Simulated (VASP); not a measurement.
Zr4Si3:

```
Zr Si
1.0
    -3.77500    3.77500    3.77500
     3.77500   -3.77500    3.77500
     3.77500    3.77500   -3.77500
Zr Si
8 6
Direct
  0.50000 0.00000 0.86000
  0.00000 0.36000 0.50000
  0.86000 0.50000 0.00000
  0.50000 0.00000 0.36000
  0.14000 0.14000 0.14000
  0.00000 0.86000 0.50000
  0.36000 0.50000 0.00000
  0.64000 0.64000 0.64000
  0.62500 0.37500 0.25000
  0.12500 0.75000 0.87500
  0.75000 0.87500 0.12500
  0.87500 0.12500 0.75000
  0.37500 0.25000 0.62500
  0.25000 0.62500 0.37500
```

| Item | Value |
| --- | --- |
| Program | VASP 6.6.1 |
| Task | relaxation of cell and atoms |
| Functional | PBE |
| Potentials or basis | VASP PAW PBE potentials, release 64 (Zr_sv, Si) |
| Cutoff | 600 eV |
| k mesh | 3 × 3 × 3 |
| Occupations | gaussian, width 0.2 eV |
| Spin | no spin polarisation |

At the start: pressure 42.7 GPa; volume 15.37 Å³/atom.

Q: Where does the relaxation end?

A: Over 7 steps the energy falls by 423.7 meV/atom and the volume is 19.12 Å³/atom (+24.4 %); space group I-43d (No. 220, to 0.1 Å) before and after.

Step by step:
```tsv
step	energy change (eV)	largest force (eV/Å)	pressure (GPa)	volume (Å³)
1	0.0000	0.1433	42.72	215.18
2	4.7045	0.3081	-20.34	369.72
3	-5.8960	0.2198	0.71	266.40
4	-5.9111	0.2237	-0.32	268.71
5	-5.9114	0.2224	0.22	267.56
6	-5.9247	0.1341	0.23	267.60
7	-5.9318	0.0222	0.28	267.66
```

Final structure:
```cif
data_structure
_symmetry_space_group_name_H-M 'P 1'
_symmetry_Int_Tables_number 1
_cell_length_a 7.0318
_cell_length_b 7.0318
_cell_length_c 7.0318
_cell_angle_alpha 109.471
_cell_angle_beta 109.471
_cell_angle_gamma 109.471
_cell_volume 267.66
loop_
_atom_site_label
_atom_site_type_symbol
_atom_site_fract_x
_atom_site_fract_y
_atom_site_fract_z
_atom_site_occupancy
Zr1 Zr 0.50000 0.00000 0.86412 1
Zr2 Zr 0.00000 0.36412 0.50000 1
Zr3 Zr 0.86412 0.50000 0.00000 1
Zr4 Zr 0.50000 0.00000 0.36412 1
Zr5 Zr 0.13588 0.13588 0.13588 1
Zr6 Zr 0.00000 0.86412 0.50000 1
Zr7 Zr 0.36412 0.50000 0.00000 1
Zr8 Zr 0.63588 0.63588 0.63588 1
Si1 Si 0.62500 0.37500 0.25000 1
Si2 Si 0.12500 0.75000 0.87500 1
Si3 Si 0.75000 0.87500 0.12500 1
Si4 Si 0.87500 0.12500 0.75000 1
Si5 Si 0.37500 0.25000 0.62500 1
Si6 Si 0.25000 0.62500 0.37500 1
```

Caveat: the k points lie up to 0.36 Å⁻¹ apart in the final cell, too coarse for converged energies and pressures of a metal; the volume moved by over 15 % at a fixed basis, so the end points are rough.

Cost: the PBE cell relaxation behind this (14 atoms in its input) needed 20 min on one MPI rank of Intel Xeon 6975P-C (Granite Rapids). Launch command: `mpirun -np 1 vasp_std > vasp.out`. The host was shared, so the time is rough.
